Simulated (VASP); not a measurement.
Write the native input for VASP 6.6.1 that does the following.

```
Task                   : single point
Functional             : revPBE
Potentials or basis    : VASP PAW PBE potentials, release 64 (Ni)
Cutoff                 : 520 eV
k mesh                 : 25 × 25 × 25
Occupations            : fermi-dirac, width 0.1 eV
Spin                   : no spin polarisation
Dipole correction      : no
Further INCAR settings : ALGO = Normal; EDIFF = 1e-06; NBANDS = 11
```

The structure of Ni lies in POSCAR:

```
Ni
1.0
    0.0000000000      1.7924993202      1.7924993202
    1.7924993202      0.0000000000      1.7924993202
    1.7924993202      1.7924993202      0.0000000000
Ni
1
Direct
    0.0000000000      0.0000000000      0.0000000000
```

This cell differs from its parent crystal: volume scaled by 1.04.

The input as run:

INCAR

```
SYSTEM = Ni
ALGO = Normal
EDIFF = 1E-6
ENCUT = 520
GGA = RE
ISIF = 2
ISMEAR = -1
LASPH = .True.
LCHARG = .False.
LREAL = .False.
LWAVE = .False.
NBANDS = 11
NELM = 80
PREC = Accurate
SIGMA = 0.1
```

KPOINTS

```
k-points
0
Gamma
  25 25 25
  0 0 0
```

Potentials or basis: VASP PAW PBE potentials, release 64 (Ni).

Command:

```console
$ cat potpaw_PBE.64/Ni/POTCAR > POTCAR
$ mpirun -np 1 vasp_std > vasp.out
```

It gave:

```yaml
Pressure: -6.3 GPa
Band_gap_on_the_k_mesh: zero (band 5 reaches 8.65 eV, above the bottom of band 6 at 7.77 eV)
```

Caveat: the PAW data sets were made with another functional, which shifts forces and pressure a little; the run has no spin polarisation.

It took 46 s on 1 thread of Intel(R) Xeon(R) Platinum 8375C CPU @ 2.90GHz (Ice Lake), on a shared host, peak memory 0.17 GiB.
